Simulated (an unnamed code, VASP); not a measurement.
## Two plane-wave programs on N

```
N
1.0
     4.36711    0.00000    0.00000
    -2.18355    3.78202    0.00000
     0.00000    0.00000    7.42189
N
4
Direct
  0.33333 0.66667 0.32411
  0.33333 0.66667 0.17589
  0.66667 0.33333 0.82411
  0.66667 0.33333 0.67589
```

Alike in both runs: functional PBEsol; k mesh 6 × 6 × 4; occupations gaussian, width 0.02 eV; no spin polarisation.

The unnamed code relaxed the structure, and its values are those at the end. VASP's run is a single point on that final structure, the one shown.

```csv
,VASP,unnamed code
version,VASP 6.6.1,unnamed code
potentials or method,"VASP PAW PBE potentials, release 64 (N)","scalar-relativistic, plane waves, PAW"
plane-wave cutoff (eV),520,420
valence electrons in the cell,20,20
```

```csv
,VASP,unnamed code,unnamed code less VASP
gap on the k mesh at the Fermi level (eV),7.36,7.40,+0.046
least direct gap on the mesh (eV),7.56,7.60,+0.044
pressure (GPa),1.6,0.0,-1.61
rms of the force components (eV/Å),1.080,0.001,-1.0791
```

VASP's potentials were made for PBE, not for PBEsol. The functional is the same, so the differences come from potentials, cutoffs and numerics.

Noted on VASP's run: the standard files for N, O and F lose accuracy on very short bonds.

Cost of the runs:

- unnamed code: 5.1 s of wall time on 1 thread of an Arm Neoverse V1, started by `dft run input.yaml --threads 1 --pin off --max-ram 2560MiB --backend cpu --events-out ev --progress --plain --runs-dir out`.

Each time is that of a single run on a shared host, so it is rough. The unnamed code's time covers its whole relaxation, of 2 steps. The unnamed code was a development build. These times show the scale of the cost.
